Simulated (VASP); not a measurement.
Here is a VASP 6.6.1 calculation.

INCAR

```
SYSTEM = WBrCl3O
  PREC = Accurate
  ENCUT = 520
  EDIFF = 1E-7
  ISMEAR = 0
  SIGMA = 0.05
  LREAL = .False.
  LASPH = .True.
  NELM = 100
  ALGO = Normal
  ISIF = 2
  LWAVE = .False.
  LCHARG = .False.
  GGA = PE
  IVDW = 12
  NBANDS = 33
```

File KPOINTS:

```
Automatic mesh
0
Gamma
  8 6 6
  0 0 0
```

POSCAR

```
WBrCl3O
1.0
    3.9064323425     -0.0017316811      0.0126510597
    1.9403212445      6.0798969100     -0.1281911936
    1.9698079037     -0.0672932138      6.1910776846
W Br Cl O
1 1 3 1
Direct
    0.0111066903      0.9976512350      0.9961851633
    0.8022580666      0.2028165489      0.3424451193
   -0.0072342753      0.3039136591      0.8177865121
    0.1502149169      0.6751962318      0.1756905741
    0.3409464342      0.8049463517      0.6714419844
    0.5623883636      0.9980218059      0.9961276775
```

Potentials or basis: VASP PAW PBE potentials, release 64 (W_sv, Br, Cl, O).

The run is started by

```console
$ cat potpaw_PBE.64/W_sv/POTCAR potpaw_PBE.64/Br/POTCAR potpaw_PBE.64/Cl/POTCAR potpaw_PBE.64/O/POTCAR > POTCAR
$ mpirun -np 1 vasp_std > vasp.out
```

**Question.** What does it give for the largest force?

**Answer.** 1.833 eV/Å.

**Question.** Predict the dispersion energy per atom.

**Answer.** -0.213 eV.

**Question.** What does it give for the pressure?

**Answer.** 2.1 GPa.

**Question.** What does it give for the band gap on the k mesh?

**Answer.** 1.63 eV.

Stress tensor (GPa, compression positive):
```
 1.00  0.61 -0.38
 0.61  3.83 -1.68
-0.38 -1.68  1.41
```

Caveat: the cell differs from its parent crystal (atom 3 (Cl) moved -0.150 Å along Cartesian [1 1 0]); spin-orbit coupling is left out, which moves the levels of the heavy elements; forces of over 1 eV/Å act on the atoms, so gaps and moduli don't describe the material at rest. A k mesh can miss the band edges.

Cost: the PBE+D3(BJ) single point behind this (6 atoms in its input) took 14 min of wall time on one MPI rank of Intel Xeon 8481C. The host was shared with other jobs.
